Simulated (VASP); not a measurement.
Here is a VASP 6.6.1 calculation.

File INCAR:

```
SYSTEM = Ru19Rh
PREC = Accurate ; ENCUT = 400
EDIFF = 1E-6 ; ISMEAR = 1
SIGMA = 0.1 ; LREAL = .False.
LASPH = .True. ; NELM = 120
ALGO = Normal ; ISIF = 2
LWAVE = .False. ; LCHARG = .False.
LDIPOL = .True. ; IDIPOL = 3
DIPOL = 0.5 0.5 0.500 ; GGA = PS
NBANDS = 156 ; GGA_COMPAT = .False.
NELMDL = -8
```

The input KPOINTS:

```
Automatic mesh
0
Gamma
  9 9 1
  0 0 0
```

The input POSCAR:

```
Ru19Rh
1.0
    5.3804381914      0.0000000000      0.0000000000
   -2.6902190957      4.6595961572      0.0000000000
    0.0000000000      0.0000000000     20.5006922846
Ru Rh
19 1
Direct
    0.1666666667      0.3333333333      0.2954087705
    0.1681098620      0.8340549310      0.2957618174
    0.6659450690      0.3318901380      0.2957618174
    0.6659450690      0.8340549310      0.2957618174
    0.3331052040      0.1668947960      0.3949801639
    0.3331052040      0.6662104079      0.3949801639
    0.8337895921      0.1668947960      0.3949801639
    0.8333333333      0.6666666667      0.3960516947
    0.1681503911      0.8340751956      0.4999999995
    0.6659248044      0.3318496089      0.4999999995
    0.6659248044      0.8340751956      0.4999999995
    0.3331052038      0.1668947962      0.6050198368
    0.3331052038      0.6662104076      0.6050198368
    0.8337895924      0.1668947962      0.6050198368
    0.8333333333      0.6666666667      0.6039483050
    0.1666666667      0.3333333333      0.7045912307
    0.1681098590      0.8340549295      0.7042381822
    0.6659450705      0.3318901410      0.7042381822
    0.6659450705      0.8340549295      0.7042381822
    0.1666666667      0.3333333333      0.5000000002
```

Potentials or basis: VASP PAW PBE potentials, release 64 (Ru_pv, Rh_pv).

Launch:

```console
$ cat potpaw_PBE.64/Ru_pv/POTCAR potpaw_PBE.64/Rh_pv/POTCAR > POTCAR
$ mpirun -np 1 vasp_std > vasp.out
```

Estimate the largest force.

0.014 eV/Å.

Predict the band gap on the k mesh.

zero (an odd number of electrons rules out a gap without spin polarisation).

Forces on the atoms (eV/Å):
```
Ru   0.000  0.000 -0.012
Ru   0.000  0.000 -0.014
Ru   0.000 -0.001 -0.014
Ru   0.000  0.000 -0.014
Ru   0.000  0.000  0.014
Ru   0.000  0.000  0.014
Ru   0.000  0.000  0.014
Ru   0.000  0.000  0.010
Ru  -0.006 -0.004  0.000
Ru   0.000  0.007  0.000
Ru   0.006 -0.004  0.000
Ru   0.000  0.000 -0.014
Ru   0.000  0.000 -0.014
Ru   0.000  0.000 -0.014
Ru   0.000  0.000 -0.010
Ru   0.000  0.000  0.012
Ru   0.000  0.000  0.014
Ru   0.000 -0.001  0.014
Ru   0.000  0.000  0.014
Rh   0.000  0.000  0.000
```

Caveat: the PAW data sets were made with another functional, which shifts forces and pressure a little.

The PBEsol single point behind this (20 atoms in its input) took 69 min of wall time on one MPI rank of Intel Xeon 8259CL. The host was shared with other jobs, which can slow a run.
